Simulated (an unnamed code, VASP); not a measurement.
# Two plane-wave programs on NbPdSe4

```
Nb Pd Se
1.0
     3.61296    0.00000    0.00000
    -1.80648    3.12892    0.00000
     0.00000    0.00000   13.67705
Nb Pd Se
1 1 4
Direct
  0.00000 0.00000 0.50000
  0.00000 0.00000 0.00000
  0.33333 0.66667 0.87803
  0.33333 0.66667 0.37132
  0.66667 0.33333 0.62868
  0.66667 0.33333 0.12197
```

Change from the starting cell: species swapped into the ZrTaTe4 type (P-3m1, No. 164).

Alike in both runs: task relaxation of cell and atoms; functional PBE; k mesh 6 × 6 × 2; occupations gaussian, width 0.1 eV; no spin polarisation.

```csv
,VASP,unnamed code
version,VASP 6.6.1,unnamed code
potentials or method,"VASP PAW PBE potentials, release 64 (Nb_sv, Pd, Se)","scalar-relativistic, plane waves, PAW"
plane-wave cutoff (eV),600,420
valence electrons in the cell,47,95
```

```tsv
	VASP	unnamed code	unnamed code less VASP
gap on the k mesh at the Fermi level, each at its own relaxed structure (eV)	none	none	-
relaxed volume (Å³/atom)	23.74	24.86	+1.118
relaxed length of the cell vector where the two differ most in proportion (Å)	12.516	13.125	+0.6083
```

A gap of «none» marks a metal or a gap that the smearing closes. VASP's potentials hold 47 valence electrons a cell and the unnamed code's 95, so a difference there can come from the potentials and not from the codes.

Time and hardware:

- unnamed code: 33 s of wall time on 1 thread of an AMD EPYC 7R43 (Zen 3), started by `dft run input.yaml --threads 1 --pin off --max-ram 2560MiB --backend cpu --events-out ev --progress --plain --runs-dir out`.

Each run was timed once on a host shared with other jobs, which can slow it. The unnamed code's time covers its whole relaxation, of 6 steps. The unnamed code was a development build. These times show the scale of the cost.
